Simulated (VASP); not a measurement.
Set up this calculation in VASP 6.6.1, as the native input.

| Item | Value |
| --- | --- |
| Task | single point |
| Functional | PBEsol |
| Potentials or basis | VASP PAW PBE potentials, release 64 (Si, C) |
| Cutoff | 520 eV |
| k mesh | 1 × 1 × 1, shifted |
| Occupations | fermi-dirac, width 0.05 eV |
| Spin | no spin polarisation |
| Dipole correction | no |
| Further INCAR settings | LREAL = Auto; ALGO = Normal; EDIFF = 1e-07; NBANDS = 243; ISYM = 0 |

The structure of Si48C47 (a cell with a defect) lies in POSCAR:

```
Si48C47
1.0
    9.2342040000      0.0000000000      0.0000000000
    0.0000000000     10.6627400000      0.0000000000
    0.0000000000      0.0000000000     10.0759470000
Si C
48 47
Direct
    0.0003380000      0.0022390000      0.4989910000
    0.3329770000      0.0004980000      0.4979350000
    0.1687260000      0.2516100000      0.4993780000
    0.0000860000      0.5015200000      0.5023180000
    0.6674890000      0.0007920000      0.4979200000
    0.5000440000      0.2539130000      0.4790180000
    0.3477730000      0.5099850000      0.5085290000
    0.1659750000      0.7512750000      0.5009890000
    0.8319020000      0.2514650000      0.4992320000
    0.6518570000      0.5098260000      0.5088150000
    0.5003290000      0.7542060000      0.5004290000
    0.8344960000      0.7514980000      0.5010490000
    0.0001560000      0.1661150000      0.2490640000
    0.3318690000      0.1625520000      0.2454190000
    0.1685040000      0.4150990000      0.2532130000
    0.0001760000      0.6648190000      0.2511870000
    0.6682370000      0.1626680000      0.2453950000
    0.4999460000      0.3985380000      0.2551630000
    0.3347750000      0.6645290000      0.2515590000
    0.1665980000      0.9146930000      0.2491160000
    0.8316690000      0.4149110000      0.2532640000
    0.6655710000      0.6644970000      0.2516800000
    0.5001450000      0.9155380000      0.2488300000
    0.8337250000      0.9147510000      0.2491210000
    0.1668190000      0.0844780000      0.7488770000
    0.0000930000      0.3340060000      0.7498280000
    0.5001510000      0.0861490000      0.7421800000
    0.3338450000      0.3351830000      0.7478500000
    0.1660420000      0.5846180000      0.7532020000
    0.0001610000      0.8347280000      0.7506220000
    0.8334890000      0.0844780000      0.7488050000
    0.6664570000      0.3352590000      0.7478310000
    0.5001930000      0.5855210000      0.7549430000
    0.3335070000      0.8346450000      0.7498950000
    0.8342770000      0.5847680000      0.7534620000
    0.6667900000      0.8346850000      0.7499260000
    0.0001470000      0.9996870000      0.9993560000
    0.3337080000      0.9993850000      0.9968270000
    0.1669020000      0.2497220000      0.9987370000
    0.0001630000      0.4987010000      0.0031060000
    0.6665540000      0.9994210000      0.9968320000
    0.5000530000      0.2470440000      0.9947470000
    0.3350710000      0.4979830000      0.0031240000
    0.1668960000      0.7492970000      0.0011240000
    0.8333260000      0.2496860000      0.9987060000
    0.6650940000      0.4979880000      0.0032250000
    0.5001370000      0.7501060000      0.0010930000
    0.8334420000      0.7493260000      0.0011590000
    0.0001960000      0.9988350000      0.1867240000
    0.3330680000      0.9967780000      0.1844450000
    0.1667950000      0.2491570000      0.1861040000
    0.0001960000      0.4973230000      0.1911110000
    0.6673140000      0.9967940000      0.1844560000
    0.5000340000      0.2400940000      0.1785410000
    0.3368810000      0.4954480000      0.1932880000
    0.1672820000      0.7474820000      0.1882580000
    0.8335410000      0.2490760000      0.1860620000
    0.6634320000      0.4953740000      0.1934870000
    0.5002120000      0.7485920000      0.1880770000
    0.8332280000      0.7474330000      0.1883480000
    0.0001370000      0.0011560000      0.6866230000
    0.3328810000      0.0012360000      0.6849010000
    0.1670980000      0.2510700000      0.6866450000
    0.0000410000      0.5012100000      0.6893320000
    0.6672760000      0.0012560000      0.6848740000
    0.5000490000      0.2565910000      0.6750960000
    0.3331010000      0.5034340000      0.6934150000
    0.1664410000      0.7510750000      0.6885560000
    0.8330210000      0.2510450000      0.6865880000
    0.6674510000      0.5035770000      0.6937390000
    0.5001040000      0.7514210000      0.6880920000
    0.8337650000      0.7511380000      0.6886230000
    0.0003600000      0.1698070000      0.4372970000
    0.3314210000      0.1655460000      0.4333250000
    0.1760790000      0.4195210000      0.4413840000
    0.0002390000      0.6670270000      0.4391260000
    0.6688220000      0.1658870000      0.4331800000
    0.3339250000      0.6717860000      0.4387960000
    0.1660770000      0.9174860000      0.4370880000
    0.8246860000      0.4186500000      0.4408820000
    0.6667760000      0.6718460000      0.4389240000
    0.5002880000      0.9190590000      0.4367760000
    0.8345020000      0.9178280000      0.4371190000
    0.1666840000      0.0830230000      0.9367900000
    0.0001210000      0.3330830000      0.9376580000
    0.5001310000      0.0822110000      0.9307560000
    0.3340980000      0.3325550000      0.9362840000
    0.1670470000      0.5822090000      0.9418340000
    0.0001630000      0.8327700000      0.9386370000
    0.8336280000      0.0829950000      0.9367550000
    0.6661170000      0.3325250000      0.9363450000
    0.5001200000      0.5834260000      0.9419730000
    0.3333120000      0.8324890000      0.9376020000
    0.8333360000      0.5823040000      0.9420380000
    0.6670060000      0.8325100000      0.9376640000
```

The input as run:

INCAR

```
  PREC = Accurate
  ENCUT = 520
  EDIFF = 1E-7
  ISMEAR = -1
  SIGMA = 0.05
  LREAL = Auto
  LASPH = True
  NELM = 100
  ALGO = Normal
  ISIF = 2
  LWAVE = False
  LCHARG = False
  GGA = PS
  ISYM = 0
  NBANDS = 243
```

KPOINTS

```
Automatic mesh
0
Gamma
  1 1 1
  0.25 0.25 0.25
```

Potentials or basis: VASP PAW PBE potentials, release 64 (Si, C).

The run is started by

```sh
$ cat potpaw_PBE.64/Si/POTCAR potpaw_PBE.64/C/POTCAR > POTCAR
$ mpirun -np 1 vasp_std > vasp.out
```

It gave:

```yaml
Pressure: -0.1 GPa
Largest_force: 0.116 eV/Å
Band_gap_on_the_k_mesh: 1.08 eV
```

Caveat: the PAW data sets were made with another functional, which shifts forces and pressure a little.

It took 29 min on 1 thread of Intel Xeon 8481C (shared host), peak memory 1.2 GiB.
